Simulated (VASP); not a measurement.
Here is a VASP 6.6.1 calculation.

INCAR

```
SYSTEM = Al
PREC = Accurate
ENCUT = 600
EDIFF = 1E-8
ISMEAR = -1
SIGMA = 0.15
LREAL = .False.
LASPH = .True.
NELM = 100
ALGO = Normal
ISIF = 3
LWAVE = .False.
LCHARG = .False.
GGA = PS
NBANDS = 8
IBRION = 6
NFREE = 2
POTIM = 0.015
NSW = 1
```

Contents of KPOINTS:

```
Automatic mesh
0
Gamma
  20 20 20
  0 0 0
```

POSCAR

```
Al
1.0
    0.0000000000      1.9544199889      1.9544199889
    1.9544199889      0.0000000000      1.9544199889
    1.9544199889      1.9544199889      0.0000000000
Al
1
Direct
    0.0000000000      0.0000000000      0.0000000000
```

Potentials or basis: VASP PAW PBE potentials, release 64 (Al).

Run with:

```bash
$ cat potpaw_PBE.64/Al/POTCAR > POTCAR
$ mpirun -np 1 vasp_std > vasp.out
```

Problem. Predict the elastic constants C11, C12, C44.

Solution. 165, 93, 59 GPa.

Problem. What does it give for the Voigt bulk modulus?

Solution. 117 GPa.

Clamped-ion elastic tensor (GPa):
```
165  93  93   0   0   0
 93 165  93   0   0   0
 93  93 165   0   0   0
  0   0   0  59   0   0
  0   0   0   0  59   0
  0   0   0   0   0  59
```

On the elastic constants: the cell is under a pressure of 8.1 GPa, the mean of the first three numbers on the first "in kB" line of OUTCAR. By the convention of its IBRION = 6 tables, VASP leaves the pressure out of the nine constants of the upper-left block (C11, C12, …, C33). The slopes of stress against strain, which give the moduli and decide stability, include it. So 8.1 GPa was added to those nine, and the others, such as C44, are unchanged. That makes C11 165 GPa in place of 156, and the Voigt bulk modulus 117 GPa in place of 109.

Caveat: the cell is under stress, which shifts elastic constants; the PAW data sets were made with another functional, which shifts forces and pressure a little.

The PBEsol elastic-constant run behind this took 12 min on one MPI rank of AMD EPYC 9R45 (Zen 5). The host was shared with other jobs.
